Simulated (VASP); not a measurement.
# VSi2 (P1) in VASP: single point with LDA

Aim: the single point of VSi2 with LDA.

Everything below comes from runs of VASP 6.6.1. Logs are shortened: lines on timing, memory, paths and dates and some standing lists are left out, and cuts for length are marked.

## Step 1: The cell of the first run

The typed cell holds 36 atoms: a = 7.905 Å, b = 7.905 Å, c = 9.218 Å, α = 73.05°, β = 73.05°, γ = 60.65°.

## Step 2: Single point, LDA

File INCAR:

```
PREC = Accurate
ENCUT = 520
EDIFF = 1E-7
ISMEAR = -1
SIGMA = 0.17
LREAL = Auto
LASPH = T
NELM = 60
ALGO = Normal
ISIF = 2
LWAVE = F
LCHARG = F
GGA = CA
NBANDS = 150
```

File KPOINTS:

```
regular mesh
0
Gamma
  2 2 1
```

File POSCAR:

```
VSi2
1.0
   -2.3045770000      3.9916440000      6.4225080000
    4.6091540000      0.0000000000      6.4225080000
    4.6091540000      7.9832890000      0.0000000000
V Si
12 24
Direct
    0.3322478013      0.8430874415      0.0548627336
    0.4428629006      0.4229515133      0.0113172603
   -0.0200819313      0.5036624890     -0.0157378844
    0.3799519635      0.8275825386      0.5492055999
    0.4487305327      0.3794661780      0.4974049495
    0.0232441329      0.5134776586      0.4642219136
    0.8981530800      0.3268823734      0.2967815204
    0.9735440185      0.8986373786      0.2469106229
    0.5190472753     -0.0084523488      0.2163830043
    0.8361911625      0.3352048093      0.7998987088
    0.9347782769      0.9417939282      0.7602252530
    0.5374913681     -0.0140665627      0.6819527397
    0.2156922808      0.3124658779      0.2072996733
    0.7584097260      0.1038235325      0.0278955663
    0.1948912666     -0.0134201030      0.3064981670
    0.3654211297      0.1580348162      0.9795798374
    0.1385974126      0.7416661854      0.0326642903
    0.0403361734      0.1637741212      0.0716612358
    0.1496999281      0.3430047910      0.7386242913
    0.8222816774      0.0602240353      0.5132025505
    0.2055651069     -0.0004583168      0.8099866201
    0.3173107634      0.2282237848      0.4267048826
    0.1356246597      0.7415871709      0.5159445738
    0.0457781832      0.1657902570      0.5600911842
    0.6956315173      0.8531715359      0.4620885737
    0.2713580534      0.5485241484      0.2631791552
    0.6855493728      0.5060567724      0.5394933040
    0.8305568988      0.6870278205      0.2076227653
    0.6411437184      0.1724948166      0.3047218412
    0.5127501931      0.6719583351      0.3222962075
    0.6985180869      0.8127606845     -0.0211861966
    0.3285514269      0.5556514421      0.7287647570
    0.6848432990      0.4418816502      0.0955432472
    0.8437864063      0.6618559377      0.7439922385
    0.5994096785      0.2384094414      0.7710568856
    0.5278646698      0.6567504369      0.8185538765
```

Potentials or basis: VASP PAW LDA potentials, release 64 (V_sv, Si).

On the command line:

```sh
cat potpaw_LDA.64/V_sv/POTCAR potpaw_LDA.64/Si/POTCAR > POTCAR
mpirun -np 1 vasp_std > vasp.out
```

OUTCAR:

```text
PREC = Accurate
   ENCUT = 520
   EDIFF = 1E-7
   ISMEAR = -1
   LREAL = Auto
   LASPH = T
   NELM = 60
   ISIF = 2
   GGA = CA

 ion  position               nearest neighbor table
   1  0.332  0.843  0.055-  17 2.12  18 2.46  21 2.47  16 2.51  15 2.59  36 2.64  31 2.68  26 2.70
                             8 2.77  30 2.86
   2  0.443  0.423  0.011-  33 2.34  36 2.37  13 2.44  17 2.50  26 2.53  14 2.54  16 2.56  35 2.66
                            32 2.75
   3  0.980  0.504  0.984-  31 2.36  18 2.41  34 2.47  33 2.48  28 2.53  19 2.60  13 2.77   7 2.85
                            17 2.91  16 2.93
   4  0.380  0.828  0.549-  32 2.43  30 2.44  23 2.46  25 2.48  27 2.51  15 2.68  24 2.69  36 2.75
                            21 2.77  12 2.82  22 2.87
   5  0.449  0.379  0.497-  22 2.24  29 2.41  32 2.58  26 2.58  30 2.59  27 2.67  23 2.73  35 2.80
                            20 2.80  19 2.80
   6  0.023  0.513  0.464-  22 2.34  26 2.34  24 2.56  23 2.57  27 2.58  25 2.66  19 2.72  28 2.82
                            34 2.84  13 2.86
   7  0.898  0.327  0.297-  13 2.36  18 2.45  33 2.54  28 2.54  15 2.56  20 2.62  27 2.68  24 2.70
                            29 2.81   3 2.85  30 2.93
   8  0.974  0.899  0.247-  17 2.34  15 2.41  18 2.43  29 2.48  28 2.58  25 2.59  26 2.61  14 2.64
                             1 2.77  20 2.78  23 2.80
   9  0.519  0.992  0.216-  30 2.45  28 2.46  15 2.47  29 2.48  14 2.49  13 2.49  16 2.51  31 2.61
[... 47 lines left out ...]
  33  0.685  0.442  0.096-   2 2.34   3 2.48  29 2.51   7 2.54  18 2.58  14 2.67  30 2.77  10 2.83
                            31 2.86  36 2.86  26 2.98
  34  0.844  0.662  0.744-  36 2.41   3 2.47  31 2.48  19 2.50  10 2.51  12 2.57  11 2.69  23 2.82
                             6 2.84  25 2.86
  35  0.599  0.238  0.771-  32 2.38  16 2.43  10 2.44  11 2.53  12 2.65   2 2.66  14 2.70  27 2.73
                            20 2.80   5 2.80
  36  0.528  0.657  0.819-   2 2.37  34 2.41  32 2.49  10 2.52  12 2.57   1 2.64  21 2.66   4 2.75
                            27 2.84  33 2.86  17 3.00  31 3.06

  LATTYP: Found a base centered monoclinic cell.
 ALAT       =    13.6469312672
 B/A-ratio  =     0.5849878280
 C/A-ratio  =     0.6754857850
 COS(beta)  =    -0.3377428608

  Lattice vectors:

 A1 = (   2.3045770000,  -3.9916440000,  -6.4225080000)
 A2 = (  -4.6091540000,   0.0000000000,  -6.4225080000)
 A3 = (   4.6091540000,   7.9832890000,   0.0000000000)

Analysis of symmetry for initial positions (statically):
=====================================================================
 Subroutine PRICEL returns:
 Original cell was already a primitive cell.

 Routine SETGRP: Setting up the symmetry group for a
 base centered monoclinic supercell.

 Subroutine GETGRP returns: Found  1 space group operations
 (whereof  1 operations were pure point group operations)
 out of a pool of  4 trial point group operations.

The static configuration has the point symmetry C_1 .

Analysis of symmetry for dynamics (positions and initial velocities):
=====================================================================
 Subroutine PRICEL returns:
 Original cell was already a primitive cell.

 Routine SETGRP: Setting up the symmetry group for a
 base centered monoclinic supercell.

 Subroutine GETGRP returns: Found  1 space group operations
 (whereof  1 operations were pure point group operations)
 out of a pool of  4 trial point group operations.

The dynamic configuration has the point symmetry C_1 .

 Subroutine INISYM returns: Found  1 space group operations
 (whereof  1 operations are pure point group operations),
 and found     1 'primitive' translations

----------------------------------------------------------------------------------------

                                     Primitive cell

  volume of cell :     472.6479

  direct lattice vectors                    reciprocal lattice vectors
    -2.304577000  3.991644000  6.422508000    -0.108479781  0.062630830  0.077851209
     4.609154000  0.000000000  6.422508000     0.108479781 -0.062630830  0.077851205
     4.609154000  7.983289000  0.000000000     0.054239884  0.093946245 -0.038925600

  length of vectors
     7.905245473  7.905245702  9.218308080     0.147483201  0.147483198  0.115252177

  position of ions in fractional coordinates (direct lattice)
     0.332247801  0.843087442  0.054862734
     0.442862901  0.422951513  0.011317260
     0.979918069  0.503662489  0.984262116
     0.379951963  0.827582539  0.549205600
     0.448730533  0.379466178  0.497404950
     0.023244133  0.513477659  0.464221914
[... 28 lines left out ...]
     0.599409679  0.238409441  0.771056886
     0.527864670  0.656750437  0.818553876

[... 61 lines left out ...]
|                                                                             |
|           W    W    AA    RRRRR   N    N  II  N    N   GGGG   !!!           |
|           W    W   A  A   R    R  NN   N  II  NN   N  G    G  !!!           |
|           W    W  A    A  R    R  N N  N  II  N N  N  G       !!!           |
|           W WW W  AAAAAA  RRRRR   N  N N  II  N  N N  G  GGG   !            |
|           WW  WW  A    A  R   R   N   NN  II  N   NN  G    G                |
|           W    W  A    A  R    R  N    N  II  N    N   GGGG   !!!           |
|                                                                             |
|     Your reciprocal lattice and k-lattice belong to different lattice       |
|     classes:                                                                |
|                                                                             |
|        The reciprocal lattice is base-centered monoclinic,                  |
|        whereas your k-lattice is face-centered orthorhombic.                |
|                                                                             |
|     Results are often still useful ...                                      |
|                                                                             |
 -----------------------------------------------------------------------------

 Subroutine IBZKPT returns following result:
 ===========================================

 Found      4 irreducible k-points:

 Following reciprocal coordinates:
            Coordinates               Weight
  0.000000  0.000000  0.000000      1.000000
  0.500000 -0.000000 -0.000000      1.000000
  0.000000  0.500000  0.000000      1.000000
  0.500000  0.500000  0.000000      1.000000
   k-points           NKPTS =      4   k-points in BZ     NKDIM =      4   number of bands    NBANDS=    150
   number of dos      NEDOS =    301   number of ions     NIONS =     36
   total plane-waves  NPLWV = 252000
   dimension x,y,z NGX =    60 NGY =   60 NGZ =   70
   dimension x,y,z NGXF=   120 NGYF=  120 NGZF=  140
   ions per type =              12  24
   NGX,Y,Z   is equivalent  to a cutoff of  12.62, 12.62, 12.62 a.u.
   NGXF,Y,Z  is equivalent  to a cutoff of  25.24, 25.24, 25.25 a.u.
 SYSTEM =  unknown system
   PREC   = accura    normal or accurate (medium, high low for compatibility)
   ISTART =      0    job   : 0-new  1-cont  2-samecut
   ICHARG =      2    charge: 1-file 2-atom 10-const
   ISPIN  =      1    spin polarized calculation?
   LNONCOLLINEAR =      F non collinear calculations
   LSORBIT =      F    spin-orbit coupling
   LASPH  =      T    aspherical Exc in radial PAW
   ENCUT  =  520.0 eV  38.22 Ry    6.18 a.u.  14.70 14.70 17.14*2*pi/ulx,y,z
   NELM   =     60;   NELMIN=  2; NELMDL= -5     # of ELM steps
   EDIFF  = 0.1E-06   stopping-criterion for ELM
   LREAL  =      T    real-space projection
   EDIFFG = 0.1E-05   stopping-criterion for IOM
   NSW    =      0    number of steps for IOM
   IBRION =     -1    ionic relax: 0-MD 1-quasi-New 2-CG
   NFREE  =      0    steps in history (QN), initial steepest desc. (CG)
   ISIF   =      2    stress and relaxation
   ISYM   =      2    0-nonsym 1-usesym 2-fastsym
   POTIM  = 0.5000    time-step for ionic-motion
   TEBEG  =    0.0;   TEEND  =   0.0 temperature during run
   PSTRESS=    0.0 pullay stress
   NELECT =     252.0000    total number of electrons
   NUPDOWN=      -1.0000    fix difference up-down
   EMIN   =  10.00;   EMAX   =-10.00  energy-range for DOS
   EFERMI =   0.00;   METHOD = LEGACY
   ISMEAR =    -1;   SIGMA  =   0.17  broadening in eV -4-tet -1-fermi 0-gaus
   EFERMI_NEDOS =   21; number of points for ismear=-14 and -15
   IALGO  =     38    algorithm
   IMIX   =      4    mixing-type and parameters
     AMIX     =   0.40;   BMIX     =  1.00
     AMIX_MAG =   1.60;   BMIX_MAG =  1.00
  volume/ion in A,a.u.               =      13.13        88.60
  Fermi-wavevector in a.u.,A,eV,Ry     =   1.327483  2.508580 23.976353  1.762212
  Thomas-Fermi vector in A             =   2.456792
   LORBIT       =      0    0 simple, 1 ext, 2 COOP (PROOUT), +10 PAW based schemes
   GGA     = CA    functional components
   LHFCALC =     F    Hartree Fock is set to
   AEXX    =    0.0000 exact exchange contribution
   IVDW    =     0    specifies the selected vdW correction
   LEPSILON=     F    determine dielectric tensor
   LRPA    =     F    only Hartree local field effects (RPA)
 non-spin polarized calculation
  energy-cutoff  :      520.00
  volume of cell :      472.65
 maximum number of plane-waves:     12750
 NGX is ok and might be reduce to    60

 number of electron     251.9999999 magnetization

 Free energy of the ion-electron system (eV)
  ---------------------------------------------------
  ext. energy  EPLUGINS =         0.00000000
  ---------------------------------------------------
  free energy    TOTEN  =      -274.02210809 eV

  energy without entropy =     -272.28425226  energy(sigma->0) =     -273.15318018

 E-fermi :  10.8154     XC(G=0): -12.1767

 val. band max:       10.7947973877   @ k =   0.0000   0.0000   0.0000
 cond. band min:      10.8301603478   @ k =   0.0000   0.5000   0.0000
 fundamental gap:      0.0353629601
 Fermi energy:        10.8153545287

 k-point     1 :       0.0000    0.0000    0.0000
  band No.  band energies     occupation
      1     -52.4738      2.00000
      2     -52.4266      2.00000
      3     -52.4149      2.00000
      4     -52.4101      2.00000
      5     -52.4021      2.00000
      6     -52.3849      2.00000
[... 553 lines left out ...]
    137      11.8497      0.00454
    138      12.0158      0.00171
 [bands above 138 left out]

------------------------ aborting loop because EDIFF is reached ----------------------------------------

  FORCE on cell =-STRESS in cart. coord.  units (eV):
  Direction    XX          YY          ZZ          XY          YZ          ZX
  --------------------------------------------------------------------------------------
  -------------------------------------------------------------------------------------
  Total      -11.1655862    -12.1321017     -5.3398603     -6.9618242      4.1459747     -2.2499770
  in kB      -37.8489996    -41.1252849    -18.1010086    -23.5991264     14.0539861     -7.6269508
  external PRESSURE =     -32.3584310 kB  Pullay stress =       0.0000000 kB

 VOLUME and BASIS-vectors are now :
 -----------------------------------------------------------------------------
  energy-cutoff  :      520.00
  volume of cell :      472.65
      direct lattice vectors                 reciprocal lattice vectors
    -2.304577000  3.991644000  6.422508000    -0.108479781  0.062630830  0.077851209
     4.609154000  0.000000000  6.422508000     0.108479781 -0.062630830  0.077851205
     4.609154000  7.983289000  0.000000000     0.054239884  0.093946245 -0.038925600

 POSITION                                       TOTAL-FORCE (eV/Angst)
 -----------------------------------------------------------------------------------
      3.37310      1.76420      7.54860        -1.316484      2.991195      3.585645
      0.98100      1.85810      5.56070        -0.852035     -0.739125     -1.497976
      4.59978     11.76913      9.52831        -2.058122      1.100661      2.024377
      5.47020      5.90110      7.75540         1.669169     -0.532388     -0.232934
      3.00750      5.76210      5.31910         2.314770      1.951791      2.261230
      4.45280      3.79880      3.44710         0.807202      0.261038     -1.366393
[... 28 lines left out ...]
      3.27140      8.54820      5.38090        -0.709287     -0.649412      0.009997
      5.58340      8.64180      7.60820         0.019056     -1.001670      0.602911
 -----------------------------------------------------------------------------------
    total drift:                                0.004195     -0.012382     -0.009722

  FREE ENERGIE OF THE ION-ELECTRON SYSTEM (eV)
  ---------------------------------------------------
  free  energy   TOTEN  =      -274.0221080924 eV

  energy  without entropy=     -272.2842522640  energy(sigma->0) =     -273.15318018
```

It took 12 min on 1 thread of AMD EPYC 9R45 (Zen 5), shared host; peak memory 0.5 GiB.

Results:

| Property | Result |
| --- | --- |
| Free energy | -274.0221 eV |
| Pressure | -3.2 GPa |
| Largest force | 5.570 eV/Å |
| Band gap on the k mesh | zero (bands 126 and 127 overlap by 0.11 eV) |

Forces on the atoms (eV/Å):
```
V   -1.316  2.991  3.586
V   -0.852 -0.739 -1.498
V   -2.058  1.101  2.024
V    1.669 -0.532 -0.233
V    2.315  1.952  2.261
V    0.807  0.261 -1.366
V    1.959 -0.827 -2.715
V    1.981  1.109 -1.458
V    0.318  0.343  0.765
V   -0.551  1.101  0.480
V   -0.955  0.499 -0.810
V    3.158  1.813  0.369
Si   0.380 -2.387 -0.465
Si  -1.567 -0.088 -0.136
Si   0.401  0.544  0.507
Si  -0.651 -0.845  0.133
Si  -0.713 -4.226 -3.558
Si  -0.501 -1.470 -0.557
Si  -0.904 -0.005  1.420
Si   0.539 -0.369 -0.004
Si  -0.169 -0.625 -0.945
Si  -2.007  3.449 -1.837
Si   0.343 -0.482 -1.253
Si   0.390 -0.528 -0.584
Si  -1.987  0.296 -1.101
Si   0.293  0.498  2.808
Si  -0.442  1.322  0.221
Si  -1.061  1.509  0.366
Si   0.480 -1.012  1.602
Si  -1.321 -0.846 -0.453
Si   1.093 -1.175  0.353
Si   1.490  0.751 -0.770
Si   0.589 -0.544  1.297
Si  -0.456 -1.184  0.937
Si  -0.709 -0.649  0.010
Si   0.019 -1.002  0.603
```

Levels at points of the mesh, in eV from the Fermi level:
| k point | band 122 | band 123 | band 124 | band 125 | band 126 | band 127 | band 128 | band 129 | band 130 | band 131 |
| --- | --- | --- | --- | --- | --- | --- | --- | --- | --- | --- |
| (0.00, 0.00, 0.00) | -0.63 | -0.46 | -0.27 | -0.05 | -0.02 | 0.07 | 0.16 | 0.24 | 0.34 | 0.43 |
| (0.50, 0.00, 0.00) | -0.56 | -0.43 | -0.39 | -0.24 | -0.11 | 0.06 | 0.18 | 0.23 | 0.29 | 0.37 |
| (0.00, 0.50, 0.00) | -0.63 | -0.47 | -0.36 | -0.17 | -0.07 | 0.01 | 0.10 | 0.16 | 0.30 | 0.47 |
| (0.50, 0.50, 0.00) | -0.45 | -0.31 | -0.13 | -0.05 | 0.12 | 0.17 | 0.20 | 0.29 | 0.41 | 0.45 |

Caveat: the k points lie up to 0.72 Å⁻¹ apart; forces of over 1 eV/Å act on the atoms, so gaps and moduli don't describe the material at rest.

The gap in the log of VASP goes by the Fermi energy; the results here count the filled bands.